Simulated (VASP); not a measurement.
A run of VASP 6.6.1:

File INCAR:

```
SYSTEM = TePt
PREC = Accurate
ENCUT = 400
EDIFF = 1E-6
ISMEAR = 0
SIGMA = 0.1
LREAL = .False.
LASPH = .True.
NELM = 120
ALGO = Normal
ISIF = 2
LWAVE = .False.
LCHARG = .False.
LDIPOL = .True.
IDIPOL = 3
DIPOL = 0.5 0.5 0.396
GGA = PE
IVDW = 12
NBANDS = 42
GGA_COMPAT = .False.
NELMDL = -8
```

File KPOINTS:

```
Automatic mesh
0
Gamma
  9 9 1
  0 0 0
```

Contents of POSCAR:

```
TePt
1.0
    3.9425953889      0.0000000000      0.0000000000
   -1.9712976944      3.4143877636      0.0000000000
    0.0000000000      0.0000000000     25.5723229268
Te Pt
4 4
Direct
    0.0000000000      0.0000000000      0.1759714991
    0.0000000000      0.0000000000      0.3329795728
    0.0000000000      0.1666666667      0.4581549084
    0.0000000000      0.1666666667      0.6151606727
    0.6666666667      0.3333333333      0.2257781913
    0.3333333333      0.6666666667      0.2843715436
   -0.6666666667     -0.1666666667      0.5067583107
   -0.3333333333     -0.5000000000      0.5653553976
```

Potentials or basis: VASP PAW PBE potentials, release 64 (Te, Pt).

The run is started by

```bash
$ cat potpaw_PBE.64/Te/POTCAR potpaw_PBE.64/Pt/POTCAR > POTCAR
$ mpirun -np 1 vasp_std > vasp.out
```

Hardware: 1 thread of Oxide Virtual Turin-like Processor, on a shared host.

Problem. How long does it take, and how much memory?

Solution. Wall time 16 min on 1 thread of Oxide Virtual Turin-like Processor (shared host), peak memory 0.44 GiB. Counts: scf iterations 27, k points 25.
